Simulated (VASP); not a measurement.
# TiO2 (P4_2/mnm) in VASP: relaxation of cell and atoms with LDA

Aim: the relaxation of cell and atoms of TiO2 with LDA.

All numbers are computed with VASP 6.6.1; they aren't measurements. Logs are shortened: lines on timing, memory, paths and dates and some standing lists are left out, and cuts for length are marked.

## 1. The cell of the first run

It takes space group P4_2/mnm (No. 136, tetragonal). Conventional cell: a = 4.592 Å, b = 4.592 Å, c = 2.957 Å, α = 90.00°, β = 90.00°, γ = 90.00°. Ti (site symmetry mmm) has 6 O at 1.95 to 1.98 Å within 2.6 Å. Within 2.6 Å of O (site symmetry m2m) lie 3 Ti at 1.95 to 1.98 Å and 1 O at 2.53 Å.

## 2. Relaxation of cell and atoms, LDA

INCAR

```
PREC     = Accurate       # precision mode
ENCUT    = 600            # plane-wave cutoff, eV
EDIFF    = 1E-7           # SCF threshold, eV
ISMEAR   = 0              # smearing method
SIGMA    = 0.02           # smearing width, eV
LREAL    = F              # projectors in reciprocal space
LASPH    = T              # aspherical terms in the spheres
NELM     = 120            # most SCF steps
ALGO     = Normal         # electronic algorithm
ISIF     = 3              # what is computed and relaxed
LWAVE    = F              # write WAVECAR
LCHARG   = F              # write CHGCAR
IBRION   = 2              # ionic algorithm
NSW      = 70             # ionic steps
EDIFFG   = -0.005         # ionic threshold
GGA_COMPAT= F            
NELMIN   = 4
```

KPOINTS

```
regular mesh
0
Gamma
  6 6 8
```

POSCAR

```
TiO2
1.0
    4.5922000000      0.0000000000      0.0000000000
    0.0000000000      4.5922000000      0.0000000000
    0.0000000000      0.0000000000      2.9574000000
Ti O
2 4
Direct
    0.0000000000      0.0000000000      0.0000000000
    0.5000000000      0.5000000000      0.5000000000
    0.3049600000      0.3049600000      0.0000000000
    0.1950400000      0.8049600000      0.5000000000
    0.6950400000      0.6950400000      0.0000000000
    0.8049600000      0.1950400000      0.5000000000
```

Potentials or basis: VASP PAW LDA potentials, release 64 (Ti_sv, O).

Started as:

```
> cat potpaw_LDA.64/Ti_sv/POTCAR potpaw_LDA.64/O/POTCAR > POTCAR
> mpirun -np 1 vasp_std > vasp.out
```

OUTCAR:

```text
PREC = Accurate
   ENCUT = 600
   EDIFF = 1E-7
   ISMEAR = 0
   LREAL = F
   LASPH = T
   NELM = 120
   ISIF = 3
   IBRION = 2
   NSW = 70
   EDIFFG = -0.005
   NELMIN = 4

 ion  position               nearest neighbor table
   1  0.000  0.000  0.000-   4 1.95   6 1.95   4 1.95   6 1.95   5 1.98   3 1.98
   2  0.500  0.500  0.500-   3 1.95   5 1.95   3 1.95   5 1.95   4 1.98   6 1.98
   3  0.305  0.305  0.000-   2 1.95   2 1.95   1 1.98
   4  0.195  0.805  0.500-   1 1.95   1 1.95   2 1.98
   5  0.695  0.695  0.000-   2 1.95   2 1.95   1 1.98
   6  0.805  0.195  0.500-   1 1.95   1 1.95   2 1.98

  LATTYP: Found a simple tetragonal cell.
 ALAT       =     4.5922000000
 C/A-ratio  =     0.6440050520

  Lattice vectors:

 A1 = (   4.5922000000,   0.0000000000,   0.0000000000)
 A2 = (   0.0000000000,   4.5922000000,   0.0000000000)
 A3 = (   0.0000000000,   0.0000000000,   2.9574000000)

Analysis of symmetry for initial positions (statically):
=====================================================================
 Subroutine PRICEL returns:
 Original cell was already a primitive cell.

 Routine SETGRP: Setting up the symmetry group for a
 simple tetragonal supercell.

 Subroutine GETGRP returns: Found 16 space group operations
 (whereof  8 operations were pure point group operations)
 out of a pool of 16 trial point group operations.

The static configuration has the point symmetry D_2h.
 The point group associated with its full space group is D_4h.

Analysis of symmetry for dynamics (positions and initial velocities):
=====================================================================
 Subroutine PRICEL returns:
 Original cell was already a primitive cell.

 Routine SETGRP: Setting up the symmetry group for a
 simple tetragonal supercell.

 Subroutine GETGRP returns: Found 16 space group operations
 (whereof  8 operations were pure point group operations)
 out of a pool of 16 trial point group operations.

The dynamic configuration has the point symmetry D_2h.
 The point group associated with its full space group is D_4h.

 Subroutine INISYM returns: Found 16 space group operations
 (whereof  8 operations are pure point group operations),
 and found     1 'primitive' translations

----------------------------------------------------------------------------------------

                                     Primitive cell

  volume of cell :      62.3665

  direct lattice vectors                    reciprocal lattice vectors
     4.592200000  0.000000000  0.000000000     0.217760550  0.000000000  0.000000000
     0.000000000  4.592200000  0.000000000     0.000000000  0.217760550  0.000000000
     0.000000000  0.000000000  2.957400000     0.000000000  0.000000000  0.338134848

  length of vectors
     4.592200000  4.592200000  2.957400000     0.217760550  0.217760550  0.338134848

  position of ions in fractional coordinates (direct lattice)
     0.000000000  0.000000000  0.000000000
     0.500000000  0.500000000  0.500000000
     0.304960000  0.304960000  0.000000000
     0.195040000  0.804960000  0.500000000
     0.695040000  0.695040000  0.000000000
     0.804960000  0.195040000  0.500000000

  ion indices of the primitive-cell ions
   primitive index   ion index
                 1           1
                 2           2
                 3           3
                 4           4
                 5           5
                 6           6

----------------------------------------------------------------------------------------

 KPOINTS: regular mesh

Automatic generation of k-mesh.
 Grid dimensions read from file:
 generate k-points for:    6    6    8

 Generating k-lattice:

  Cartesian coordinates                     Fractional coordinates (reciprocal lattice)
     0.036293425  0.000000000  0.000000000     0.166666667  0.000000000  0.000000000
     0.000000000  0.036293425  0.000000000     0.000000000  0.166666667  0.000000000
     0.000000000  0.000000000  0.042266856     0.000000000  0.000000000  0.125000000

  Length of vectors
     0.036293425  0.036293425  0.042266856

  Shift w.r.t. Gamma in fractional coordinates (k-lattice)
     0.000000000  0.000000000  0.000000000

 Subroutine IBZKPT returns following result:
 ===========================================

 Found     50 irreducible k-points:

 Following reciprocal coordinates:
            Coordinates               Weight
  0.000000  0.000000  0.000000      1.000000
  0.166667  0.000000  0.000000      4.000000
  0.333333  0.000000  0.000000      4.000000
  0.500000  0.000000  0.000000      2.000000
  0.166667  0.166667  0.000000      4.000000
  0.333333  0.166667  0.000000      8.000000
[... 16 lines left out ...]
  0.333333  0.000000  0.250000      8.000000
  0.500000  0.000000  0.250000      4.000000
 [... further k-points ...]
   k-points           NKPTS =     50   k-points in BZ     NKDIM =     50   number of bands    NBANDS=     28
   number of dos      NEDOS =    301   number of ions     NIONS =      6
   total plane-waves  NPLWV =  38400
   dimension x,y,z NGX =    40 NGY =   40 NGZ =   24
   dimension x,y,z NGXF=    80 NGYF=   80 NGZF=   48
   ions per type =               2   4
   NGX,Y,Z   is equivalent  to a cutoff of  14.48, 14.48, 13.49 a.u.
   NGXF,Y,Z  is equivalent  to a cutoff of  28.96, 28.96, 26.98 a.u.
 SYSTEM =  unknown system
   PREC   = accura    normal or accurate (medium, high low for compatibility)
   ISTART =      0    job   : 0-new  1-cont  2-samecut
   ICHARG =      2    charge: 1-file 2-atom 10-const
   ISPIN  =      1    spin polarized calculation?
   LNONCOLLINEAR =      F non collinear calculations
   LSORBIT =      F    spin-orbit coupling
   LASPH  =      T    aspherical Exc in radial PAW
   ENCUT  =  600.0 eV  44.10 Ry    6.64 a.u.   9.17  9.17  5.91*2*pi/ulx,y,z
   NELM   =    120;   NELMIN=  4; NELMDL= -5     # of ELM steps
   EDIFF  = 0.1E-06   stopping-criterion for ELM
   LREAL  =      F    real-space projection
   EDIFFG = -.5E-02   stopping-criterion for IOM
   NSW    =     70    number of steps for IOM
   IBRION =      2    ionic relax: 0-MD 1-quasi-New 2-CG
   NFREE  =      1    steps in history (QN), initial steepest desc. (CG)
   ISIF   =      3    stress and relaxation
   ISYM   =      2    0-nonsym 1-usesym 2-fastsym
   POTIM  = 0.5000    time-step for ionic-motion
   TEBEG  =    0.0;   TEEND  =   0.0 temperature during run
   PSTRESS=    0.0 pullay stress
   NELECT =      48.0000    total number of electrons
   NUPDOWN=      -1.0000    fix difference up-down
   EMIN   =  10.00;   EMAX   =-10.00  energy-range for DOS
   EFERMI =   0.00;   METHOD = LEGACY
   ISMEAR =     0;   SIGMA  =   0.02  broadening in eV -4-tet -1-fermi 0-gaus
   EFERMI_NEDOS =   21; number of points for ismear=-14 and -15
   IALGO  =     38    algorithm
   IMIX   =      4    mixing-type and parameters
     AMIX     =   0.40;   BMIX     =  1.00
     AMIX_MAG =   1.60;   BMIX_MAG =  1.00
  volume/ion in A,a.u.               =      10.39        70.15
  Fermi-wavevector in a.u.,A,eV,Ry     =   1.500277  2.835112 30.624403  2.250830
  Thomas-Fermi vector in A             =   2.611798
   LORBIT       =      0    0 simple, 1 ext, 2 COOP (PROOUT), +10 PAW based schemes
   GGA     = CA    functional components
   LHFCALC =     F    Hartree Fock is set to
   AEXX    =    0.0000 exact exchange contribution
   IVDW    =     0    specifies the selected vdW correction
   LEPSILON=     F    determine dielectric tensor
   LRPA    =     F    only Hartree local field effects (RPA)
 conjugate gradient relaxation of ions
 non-spin polarized calculation
 Gauss-broadening in eV      SIGMA  =   0.02
  energy-cutoff  :      600.00
  volume of cell :       62.37
 maximum number of plane-waves:      2102
 NGX is ok and might be reduce to    40

--------------------------------------- Ionic step        1  -------------------------------------------

 number of electron      47.9999988 magnetization

 Free energy of the ion-electron system (eV)
  ---------------------------------------------------
  ext. energy  EPLUGINS =         0.00000000
  ---------------------------------------------------
  free energy    TOTEN  =       -58.75156107 eV

  energy without entropy =      -58.75156107  energy(sigma->0) =      -58.75156107

------------------------ aborting loop because EDIFF is reached ----------------------------------------

  FORCE on cell =-STRESS in cart. coord.  units (eV):
  Direction    XX          YY          ZZ          XY          YZ          ZX
  --------------------------------------------------------------------------------------
  -------------------------------------------------------------------------------------
  Total       -2.3888006     -2.3888006     -3.4430886      0.0000000      0.0000000      0.0000000
  in kB      -61.3675551    -61.3675551    -88.4518912      0.0000000      0.0000000      0.0000000
  external PRESSURE =     -70.3956671 kB  Pullay stress =       0.0000000 kB
[... 305 lines left out ...]
  energy  without entropy=      -58.7939353998  energy(sigma->0) =      -58.79393540

--------------------------------------- Ionic step        9  -------------------------------------------

 number of electron      48.0000001 magnetization

 Free energy of the ion-electron system (eV)
  ---------------------------------------------------
  ext. energy  EPLUGINS =         0.00000000
  ---------------------------------------------------
  free energy    TOTEN  =       -58.79394226 eV

  energy without entropy =      -58.79394226  energy(sigma->0) =      -58.79394226

 E-fermi :   5.1454     XC(G=0): -12.1554

 val. band max:        4.8874775689   @ k =   0.0000   0.0000   0.0000
 cond. band min:       6.7025132028   @ k =   0.0000   0.0000   0.0000
 fundamental gap:      1.8150356339
 Fermi energy:         5.1453976801

 k-point     1 :       0.0000    0.0000    0.0000
  band No.  band energies     occupation
      1     -51.2083      2.00000
      2     -51.1865      2.00000
      3     -27.9509      2.00000
      4     -27.9509      2.00000
      5     -27.7578      2.00000
      6     -27.7578      2.00000
[... 733 lines left out ...]
     27       8.1394      0.00000
     28       8.1394      0.00000

 [... further k-points ...]

------------------------ aborting loop because EDIFF is reached ----------------------------------------

  FORCE on cell =-STRESS in cart. coord.  units (eV):
  Direction    XX          YY          ZZ          XY          YZ          ZX
  --------------------------------------------------------------------------------------
  -------------------------------------------------------------------------------------
  Total       -0.0004602     -0.0004602     -0.0055671      0.0000000      0.0000000      0.0000000
  in kB       -0.0121786     -0.0121786     -0.1473293      0.0000000      0.0000000      0.0000000
  external PRESSURE =      -0.0572288 kB  Pullay stress =       0.0000000 kB
[... 21 lines left out ...]
  FREE ENERGIE OF THE ION-ELECTRON SYSTEM (eV)
  ---------------------------------------------------
  free  energy   TOTEN  =       -58.7939422601 eV

  energy  without entropy=      -58.7939422601  energy(sigma->0) =      -58.79394226

 reached required accuracy - stopping structural energy minimisation
```

It took 10 min on 1 thread of Oxide Virtual Turin-like, shared host; peak memory 0.19 GiB.

What came out:

```
Free energy                           : -58.7939 eV
Relaxed volume                        : 10.09 Å³/atom
Relaxed cell                          : a = 4.552 Å, b = 4.552 Å, c = 2.922 Å, α = 90.00°, β = 90.00°, γ = 90.00°
Space group after relaxing (to 0.1 Å) : P4_2/mnm (No. 136)
Energy gained by relaxing             : 7.1 meV/atom
Ionic steps                           : 9
Pressure after relaxing               : 0.0 GPa
Largest force after relaxing          : 0.003 eV/Å
Band gap on the k mesh                : 1.81 eV
```

Forces on the atoms (eV/Å):
```
Ti   0.000  0.000  0.000
Ti   0.000  0.000  0.000
O    0.002  0.002  0.000
O   -0.002  0.002  0.000
O   -0.002 -0.002  0.000
O    0.002 -0.002  0.000
```

The path:
```tsv
step	energy change (eV)	largest force (eV/Å)	pressure (GPa)	volume (Å³)
1	0.0000	0.0012	-7.04	62.37
2	0.0410	0.3942	11.27	58.33
3	-0.0402	0.1497	-0.09	60.66
4	-0.0402	0.1529	0.05	60.62
5	-0.0424	0.0151	0.09	60.53
6	-0.0424	0.0019	0.07	60.52
7	-0.0424	0.0014	0.09	60.52
8	-0.0424	0.0052	-0.09	60.56
9	-0.0424	0.0032	-0.01	60.54
```

Final structure:
```
CELL_PARAMETERS angstrom
4.55196 0.00000 0.00000
0.00000 4.55196 0.00000
0.00000 0.00000 2.92183
ATOMIC_POSITIONS crystal
Ti 0.00000 0.00000 0.00000
Ti 0.50000 0.50000 0.50000
O 0.30382 0.30382 0.00000
O 0.19618 0.80382 0.50000
O 0.69618 0.69618 0.00000
O 0.80382 0.19618 0.50000
```
